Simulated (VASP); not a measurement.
# In (Fm-3m) in VASP: notebook

Runs on In. Level: PBE. Tasks: single point.

Everything below comes from runs of VASP 6.6.1. Logs are shortened: lines on timing, memory, paths and dates and some standing lists are left out, and cuts for length are marked.

### 1 The cell of the first run

It takes space group Fm-3m (No. 225, cubic). Conventional cell: a = 4.796 Å, b = 4.796 Å, c = 4.796 Å, α = 90.00°, β = 90.00°, γ = 90.00°. In (site symmetry m-3m) has 12 In at 3.39 Å within 4.5 Å.

### 2 Single point, PBE

File INCAR:

```
PREC = Accurate
ENCUT = 520
EDIFF = 1E-7
ISMEAR = 0
SIGMA = 0.1
LREAL = False
LASPH = True
NELM = 80
ALGO = Normal
ISIF = 2
LWAVE = False
LCHARG = True
GGA = PE
LELF = True
LVHAR = True
NBANDS = 12
```

File KPOINTS:

```
Automatic mesh
0
Gamma
  8 8 8
```

File POSCAR:

```
In
1.0
    0.0000000000      2.3978231418      2.3978231418
    2.3978231418      0.0000000000      2.3978231418
    2.3978231418      2.3978231418      0.0000000000
In
1
Direct
    0.0000000000      0.0000000000      0.0000000000
```

Potentials or basis: VASP PAW PBE potentials, release 64 (In_d).

On the command line:

```console
> cat potpaw_PBE.64/In_d/POTCAR > POTCAR
> mpirun -np 1 vasp_std > vasp.out
```

OUTCAR:

```text
PREC = Accurate
   ENCUT = 520
   EDIFF = 1E-7
   ISMEAR = 0
   LREAL = False
   LASPH = True
   NELM = 80
   ISIF = 2
   GGA = PE

 ion  position               nearest neighbor table
   1  0.000  0.000  0.000-

  LATTYP: Found a face centered cubic cell.
 ALAT       =     4.7956462836

  Lattice vectors:

 A1 = (   0.0000000000,   2.3978231418,   2.3978231418)
 A2 = (   2.3978231418,   0.0000000000,   2.3978231418)
 A3 = (   2.3978231418,   2.3978231418,   0.0000000000)

Analysis of symmetry for initial positions (statically):
=====================================================================
 Subroutine PRICEL returns:
 Original cell was already a primitive cell.

 Routine SETGRP: Setting up the symmetry group for a
 face centered cubic supercell.

 Subroutine GETGRP returns: Found 48 space group operations
 (whereof 48 operations were pure point group operations)
 out of a pool of 48 trial point group operations.

The static configuration has the point symmetry O_h .

Analysis of symmetry for dynamics (positions and initial velocities):
=====================================================================
 Subroutine PRICEL returns:
 Original cell was already a primitive cell.

 Routine SETGRP: Setting up the symmetry group for a
 face centered cubic supercell.

 Subroutine GETGRP returns: Found 48 space group operations
 (whereof 48 operations were pure point group operations)
 out of a pool of 48 trial point group operations.

The dynamic configuration has the point symmetry O_h .

 Subroutine INISYM returns: Found 48 space group operations
 (whereof 48 operations are pure point group operations),
 and found     1 'primitive' translations

----------------------------------------------------------------------------------------

                                     Primitive cell

  volume of cell :      27.5728

  direct lattice vectors                    reciprocal lattice vectors
     0.000000000  2.397823142  2.397823142    -0.208522468  0.208522468  0.208522468
     2.397823142  0.000000000  2.397823142     0.208522468 -0.208522468  0.208522468
     2.397823142  2.397823142  0.000000000     0.208522468  0.208522468 -0.208522468

  length of vectors
     3.391034007  3.391034007  3.391034007     0.361171510  0.361171510  0.361171510

  position of ions in fractional coordinates (direct lattice)
     0.000000000  0.000000000  0.000000000

  ion indices of the primitive-cell ions
   primitive index   ion index
                 1           1

----------------------------------------------------------------------------------------

 KPOINTS: Automatic mesh

Automatic generation of k-mesh.
 Grid dimensions read from file:
 generate k-points for:    8    8    8

 Generating k-lattice:

  Cartesian coordinates                     Fractional coordinates (reciprocal lattice)
    -0.026065309  0.026065309  0.026065309     0.125000000  0.000000000  0.000000000
     0.026065309 -0.026065309  0.026065309     0.000000000  0.125000000  0.000000000
     0.026065309  0.026065309 -0.026065309     0.000000000  0.000000000  0.125000000

  Length of vectors
     0.045146439  0.045146439  0.045146439

  Shift w.r.t. Gamma in fractional coordinates (k-lattice)
     0.000000000  0.000000000  0.000000000

 Subroutine IBZKPT returns following result:
 ===========================================

 Found     29 irreducible k-points:

 Following reciprocal coordinates:
            Coordinates               Weight
  0.000000  0.000000  0.000000      1.000000
  0.125000  0.000000  0.000000      8.000000
  0.250000  0.000000  0.000000      8.000000
  0.375000  0.000000  0.000000      8.000000
  0.500000  0.000000  0.000000      4.000000
  0.125000  0.125000  0.000000      6.000000
[... 16 lines left out ...]
  0.500000  0.250000  0.125000     48.000000
 -0.375000  0.250000  0.125000     24.000000
 [... further k-points ...]
   k-points           NKPTS =     29   k-points in BZ     NKDIM =     29   number of bands    NBANDS=     12
   number of dos      NEDOS =    301   number of ions     NIONS =      1
   total plane-waves  NPLWV =  21952
   dimension x,y,z NGX =    28 NGY =   28 NGZ =   28
   dimension x,y,z NGXF=    56 NGYF=   56 NGZF=   56
   ions per type =               1
   NGX,Y,Z   is equivalent  to a cutoff of  13.73, 13.73, 13.73 a.u.
   NGXF,Y,Z  is equivalent  to a cutoff of  27.45, 27.45, 27.45 a.u.
 SYSTEM =  unknown system
   PREC   = accura    normal or accurate (medium, high low for compatibility)
   ISTART =      0    job   : 0-new  1-cont  2-samecut
   ICHARG =      2    charge: 1-file 2-atom 10-const
   ISPIN  =      1    spin polarized calculation?
   LNONCOLLINEAR =      F non collinear calculations
   LSORBIT =      F    spin-orbit coupling
   LASPH  =      T    aspherical Exc in radial PAW
   ENCUT  =  520.0 eV  38.22 Ry    6.18 a.u.   6.31  6.31  6.31*2*pi/ulx,y,z
   NELM   =     80;   NELMIN=  2; NELMDL= -5     # of ELM steps
   EDIFF  = 0.1E-06   stopping-criterion for ELM
   LREAL  =      F    real-space projection
   EDIFFG = 0.1E-05   stopping-criterion for IOM
   NSW    =      0    number of steps for IOM
   IBRION =     -1    ionic relax: 0-MD 1-quasi-New 2-CG
   NFREE  =      0    steps in history (QN), initial steepest desc. (CG)
   ISIF   =      2    stress and relaxation
   ISYM   =      2    0-nonsym 1-usesym 2-fastsym
   POTIM  = 0.5000    time-step for ionic-motion
   TEBEG  =    0.0;   TEEND  =   0.0 temperature during run
   PSTRESS=    0.0 pullay stress
   NELECT =      13.0000    total number of electrons
   NUPDOWN=      -1.0000    fix difference up-down
   EMIN   =  10.00;   EMAX   =-10.00  energy-range for DOS
   EFERMI =   0.00;   METHOD = LEGACY
   ISMEAR =     0;   SIGMA  =   0.10  broadening in eV -4-tet -1-fermi 0-gaus
   EFERMI_NEDOS =   21; number of points for ismear=-14 and -15
   IALGO  =     38    algorithm
   IMIX   =      4    mixing-type and parameters
     AMIX     =   0.40;   BMIX     =  1.00
     AMIX_MAG =   1.60;   BMIX_MAG =  1.00
  volume/ion in A,a.u.               =      27.57       186.07
  Fermi-wavevector in a.u.,A,eV,Ry     =   1.274174  2.407840 22.089329  1.623520
  Thomas-Fermi vector in A             =   2.406957
   LORBIT       =      0    0 simple, 1 ext, 2 COOP (PROOUT), +10 PAW based schemes
   GGA     = PE    functional components
   LHFCALC =     F    Hartree Fock is set to
   AEXX    =    0.0000 exact exchange contribution
   IVDW    =     0    specifies the selected vdW correction
   LEPSILON=     F    determine dielectric tensor
   LRPA    =     F    only Hartree local field effects (RPA)
 non-spin polarized calculation
 Gauss-broadening in eV      SIGMA  =   0.10
  energy-cutoff  :      520.00
  volume of cell :       27.57
 maximum number of plane-waves:       754
 NGX is ok and might be reduce to    28
   NGX = 13   NGY = 13   NGZ = 13

 number of electron      12.9999997 magnetization

 Free energy of the ion-electron system (eV)
  ---------------------------------------------------
  ext. energy  EPLUGINS =         0.00000000
  ---------------------------------------------------
  free energy    TOTEN  =        -2.53924084 eV

  energy without entropy =       -2.53659928  energy(sigma->0) =       -2.53792006

 E-fermi :   7.0432     XC(G=0): -10.0057

 val. band max:        6.9680443573   @ k =  -0.3750   0.3750   0.0000
 cond. band min:       7.1572188884   @ k =   0.5000   0.2500   0.1250
 fundamental gap:      0.1891745311
 Fermi energy:         7.0432394727

 k-point     1 :       0.0000    0.0000    0.0000
  band No.  band energies     occupation
      1      -7.6420      2.00000
      2      -7.6420      2.00000
      3      -7.6420      2.00000
      4      -7.4944      2.00000
      5      -7.4944      2.00000
      6      -2.2476      2.00000
      7      17.0453      0.00000
      8      17.0453      0.00000
      9      17.0453      0.00000
     10      18.3469      0.00000
     11      20.4995      0.00000
     12      20.4995      0.00000

 k-point     2 :       0.1250    0.0000    0.0000
  band No.  band energies     occupation
      1      -7.6456      2.00000
      2      -7.6215      2.00000
      3      -7.6215      2.00000
      4      -7.4947      2.00000
      5      -7.4947      2.00000
      6      -1.9186      2.00000
      7      14.0040      0.00000
      8      16.5449      0.00000
      9      16.5449      0.00000
     10      18.0226      0.00000
     11      21.4040      0.00000
     12      21.4040      0.00000

 k-point     3 :       0.2500    0.0000    0.0000
  band No.  band energies     occupation
      1      -7.6600      2.00000
      2      -7.6058      2.00000
      3      -7.6058      2.00000
      4      -7.4603      2.00000
      5      -7.4602      2.00000
      6      -0.9176      2.00000
      7       9.9365      0.00000
      8      15.7576      0.00000
      9      15.7576      0.00000
     10      17.8543      0.00000
     11      20.6952      0.00000
     12      20.6996      0.00000
[... 286 lines left out ...]
 k-point    23 :       0.5000    0.2500    0.1250
  band No.  band energies     occupation
      1      -7.6668      2.00000
      2      -7.6280      2.00000
      3      -7.5359      2.00000
      4      -7.4543      2.00000
      5      -7.3843      2.00000
      6       1.6333      2.00000
      7       7.1572      0.10698
      8      10.4783      0.00000
      9      12.5949      0.00000
     10      17.5177      0.00000
     11      19.8478      0.00000
     12      21.4971      0.00000

 k-point    24 :      -0.3750    0.2500    0.1250
  band No.  band energies     occupation
      1      -7.6546      2.00000
      2      -7.6397      2.00000
      3      -7.5205      2.00000
      4      -7.4638      2.00000
      5      -7.3661      2.00000
      6       3.4065      2.00000
      7       4.7667      2.00000
      8      10.5696      0.00000
      9      11.8508      0.00000
     10      17.4144      0.00000
     11      19.7096      0.00000
     12      24.6690      0.00000

 [... further k-points ...]
[... 5 lines left out ...]
  --------------------------------------------------------------------------------------
  -------------------------------------------------------------------------------------
  Total       -0.0121753     -0.0121753     -0.0121753      0.0000000      0.0000000      0.0000000
  in kB       -0.7074696     -0.7074696     -0.7074696      0.0000000      0.0000000      0.0000000
  external PRESSURE =      -0.7074696 kB  Pullay stress =       0.0000000 kB

 VOLUME and BASIS-vectors are now :
 -----------------------------------------------------------------------------
  energy-cutoff  :      520.00
  volume of cell :       27.57
      direct lattice vectors                 reciprocal lattice vectors
     0.000000000  2.397823142  2.397823142    -0.208522468  0.208522468  0.208522468
     2.397823142  0.000000000  2.397823142     0.208522468 -0.208522468  0.208522468
     2.397823142  2.397823142  0.000000000     0.208522468  0.208522468 -0.208522468

 POSITION                                       TOTAL-FORCE (eV/Angst)
 -----------------------------------------------------------------------------------
      0.00000      0.00000      0.00000         0.000000     -0.000000      0.000000
 -----------------------------------------------------------------------------------
    total drift:                               -0.000000     -0.000000     -0.000000

  FREE ENERGIE OF THE ION-ELECTRON SYSTEM (eV)
  ---------------------------------------------------
  free  energy   TOTEN  =        -2.5392408411 eV

  energy  without entropy=       -2.5365992767  energy(sigma->0) =       -2.53792006
```

Run time: 9.2 s. Hardware: 1 thread of Intel Xeon 6975P-C, shared host; peak memory 0.15 GiB.

Results:

```yaml
Free_energy: -2.5392 eV
Pressure: -0.1 GPa
```

Caveat: spin-orbit coupling is left out, which moves the levels of the heavy elements.

### 3 Single point, PBE

This run uses another cell than the first one, of 22.79 Å³/atom, 0.826 times its volume.

File INCAR:

```
SYSTEM = In
PREC     = Accurate       ! precision mode
ENCUT    = 500            ! plane-wave cutoff, eV
EDIFF    = 1E-6           ! SCF threshold, eV
ISMEAR   = 0              ! smearing method
SIGMA    = 0.1            ! smearing width, eV
LREAL    = .FALSE.        ! projectors in reciprocal space
LASPH    = .TRUE.         ! aspherical terms in the spheres
NELM     = 120            ! most SCF steps
ALGO     = Normal         ! electronic algorithm
ISIF     = 2              ! what is computed and relaxed
LWAVE    = .FALSE.        ! write WAVECAR
LCHARG   = .FALSE.        ! write CHGCAR
GGA      = PE             ! functional
NBANDS   = 12             ! bands
GGA_COMPAT= .FALSE.
```

File KPOINTS:

```
regular mesh
0
G
  8 8 8
  0 0 0
```

File POSCAR:

```
In
1.0
    0.0000000000      2.2501759242      2.2501759242
    2.2501759242      0.0000000000      2.2501759242
    2.2501759242      2.2501759242      0.0000000000
In
1
Direct
    0.0000000000      0.0000000000      0.0000000000
```

Potentials or basis: VASP PAW PBE potentials, release 64 (In_d).

On the command line:

```console
> cat potpaw_PBE.64/In_d/POTCAR > POTCAR
> mpirun -np 1 vasp_std > vasp.out
```

Run time: 5.1 s. Hardware: 1 thread of Intel Xeon Platinum 8488C (Sapphire Rapids), shared host; peak memory 0.13 GiB.

The run converged. Its results:

```yaml
Free_energy: -2.4021 eV
Pressure: 11.1 GPa
```

Levels at points of the mesh, in eV from the Fermi level:
```tsv
k point	band 2	band 3	band 4	band 5	band 6	band 7	band 8	band 9	band 10	band 11
(0.00, 0.00, 0.00)	-15.01	-15.01	-14.76	-14.76	-10.76	11.58	11.66	11.66	11.66	15.03
(0.50, 0.00, 0.00)	-15.00	-15.00	-14.54	-14.54	-4.57	-4.21	9.24	9.24	10.89	13.39
(0.50, 0.50, 0.00)	-15.22	-14.55	-14.48	-14.48	-2.88	-1.98	4.15	4.15	7.97	8.02
```

Caveat: spin-orbit coupling is left out, which moves the levels of the heavy elements.

### 4 Single point, PBE

File INCAR:

```
  PREC = Accurate
  ENCUT = 500
  EDIFF = 1E-6
  ISMEAR = 0
  SIGMA = 0.1
  LREAL = False
  LASPH = True
  NELM = 120
  ALGO = Normal
  ISIF = 2
  LWAVE = False
  LCHARG = True
  GGA = PE
  LELF = True
  LVHAR = True
  NBANDS = 12
  GGA_COMPAT = False
```

File KPOINTS:

```
Automatic mesh
0
Gamma
  16 16 16
```

File POSCAR:

```
In
1.0
    0.0000000000      2.3978231615      2.3978231615
    2.3978231615      0.0000000000      2.3978231615
    2.3978231615      2.3978231615      0.0000000000
In
1
Direct
    0.0000000000      0.0000000000      0.0000000000
```

On the command line:

```console
> cat potpaw_PBE.64/In_d/POTCAR > POTCAR
> mpirun -np 1 vasp_std > vasp.out
```

Wall time 44 s (1 thread of Intel Xeon Platinum 8488C (Sapphire Rapids), shared host); peak memory 0.18 GiB.

It converged, with:

- Free energy: -2.5604 eV
- Pressure: -0.1 GPa

Levels at points of the mesh, in eV from the Fermi level:
```tsv
k point	band 3	band 4	band 5	band 6	band 7	band 8	band 9	band 10
(0.00, 0.00, 0.00)	-14.59	-14.45	-14.45	-9.20	10.09	10.09	10.09	11.39
(0.50, 0.00, 0.00)	-14.59	-14.31	-14.31	-4.30	-3.17	8.04	8.04	10.72
(0.50, 0.50, 0.00)	-14.32	-14.28	-14.28	-2.20	-2.06	3.91	3.91	7.09
```

Caveat: spin-orbit coupling is left out, which moves the levels of the heavy elements.

### 5 The runs side by side

| cell | k mesh | cutoff (eV) | gap on the mesh (eV) | pressure (GPa) |
| --- | --- | --- | --- | --- |
| a = 3.391 Å, angles 60.0°, 1 atom | 8 × 8 × 8 | 520 | none | -0.1 |
| a = 3.182 Å, angles 60.0°, 1 atom | 8 × 8 × 8 | 500 | none | 11.1 |
| a = 3.391 Å, angles 60.0°, 1 atom | 16 × 16 × 16 | 500 | none | -0.1 |

Alike in all rows: task single point; level PBE; potentials or basis VASP PAW PBE potentials, release 64 (In_d); no spin polarisation; smearing gaussian 0.1 eV.

Caveats: spin-orbit coupling is left out, which moves the levels of the heavy elements.

Total energies depend on the potentials used, so only differences within one code and one set of settings carry meaning.
